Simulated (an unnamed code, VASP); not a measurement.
## Two plane-wave programs on HgSe2

```xyz
3
Lattice="1.9644 1.1342 5.4208 -1.9644 1.1342 5.4208 0.0000 -2.2683 5.4208" Properties=species:S:1:pos:R:3 pbc="T T T"
Hg    0.0000    0.0000    0.0000
Se    0.0000    0.0000   12.4758
Se    0.0000    0.0000    3.7867
```

Alike in both runs: task relaxation of cell and atoms; functional PBE; k mesh 12 × 12 × 12; occupations gaussian, width 0.1 eV; no spin polarisation.

|  | VASP | unnamed code |
| --- | --- | --- |
| version | VASP 6.6.1 | unnamed code |
| potentials or method | VASP PAW PBE potentials, release 64 (Hg, Se) | scalar-relativistic, plane waves, PAW |
| plane-wave cutoff (eV) | 600 | 420 |
| valence electrons in the cell | 24 | 52 |

```csv
,VASP,unnamed code,unnamed code less VASP
"gap on the k mesh at the Fermi level, each at its own relaxed structure (eV)",none,none,-
relaxed volume (Å³/atom),24.42,24.32,-0.108
relaxed length of the cell vector where the two differ most in proportion (Å),5.869,5.859,-0.0102
```

A gap of «none» marks a metal or a gap that the smearing closes. VASP's potentials hold 24 valence electrons a cell and the unnamed code's 52, so a difference there can come from the potentials and not from the codes.

Spin-orbit coupling is off throughout.

Run times:

- unnamed code: 89 s of wall time on 1 thread of an Arm Neoverse V1, started by `dft run input.yaml --threads 1 --pin off --max-ram 2560MiB --backend cpu --events-out ev --progress --plain --runs-dir out`.

Each run was timed once on a shared host, so it is rough. The unnamed code's time covers its whole relaxation, of 4 steps. The unnamed code was a development build.
